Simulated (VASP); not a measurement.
## Se: single point with r2SCAN

The system is Se.

```
CELL_PARAMETERS angstrom
4.29266 0.00000 0.00000
-2.14633 3.71755 0.00000
0.00000 0.00000 5.04085
ATOMIC_POSITIONS crystal
Se 0.22847 0.00000 0.33333
Se 0.00000 0.22847 0.66667
Se 0.77153 0.77153 0.00000
```

```
Program                : VASP 6.6.1
Task                   : single point
Functional             : r2SCAN
Potentials or basis    : VASP PAW PBE potentials, release 64 (Se)
Cutoff                 : 550 eV
k mesh                 : 6 × 6 × 4
Occupations            : gaussian, width 0.01 eV
Spin                   : no spin polarisation
Dipole correction      : no
Further INCAR settings : ALGO = Normal; EDIFF = 1e-06; NBANDS = 16
```

| Item | Value |
| --- | --- |
| Pressure | 0.8 GPa |
| Largest force | 0.041 eV/Å |
| Band gap on the k mesh | 1.06 eV (least direct gap 1.23 eV) |

Forces on the atoms (eV/Å):
```
Se  -0.041  0.000  0.000
Se   0.020 -0.035  0.000
Se   0.020  0.035  0.000
```

Stress tensor (GPa, compression positive):
```
0.88 0.00 0.00
0.00 0.88 0.00
0.00 0.00 0.67
```

Levels at points of the mesh, in eV from the valence-band top:
```
           k point  band 5  band 6  band 7  band 8  band 9  band 10  band 11  band 12  band 13  band 14
(0.00, 0.00, 0.00)   -3.87   -3.79   -2.06   -2.06   -0.44     2.00     2.00     2.43     6.92     6.92
(0.50, 0.00, 0.00)   -4.89   -3.56   -3.07   -1.79   -1.06     2.08     2.50     4.41     5.56     8.42
(0.00, 0.00, 0.50)   -3.39   -3.39   -1.52   -1.52   -1.29     1.35     1.48     1.48     6.66     7.81
(0.50, 0.00, 0.50)   -4.56   -4.33   -2.00   -1.54    0.00     1.71     3.02     3.09     6.64     8.38
```

Wall time 88 s on 1 thread of Intel(R) Xeon(R) Processor (Emerald Rapids) (shared host), peak memory 0.23 GiB.

Caveat: the PAW data sets were made with another functional, which shifts forces and pressure a little. A k mesh can miss the band edges.
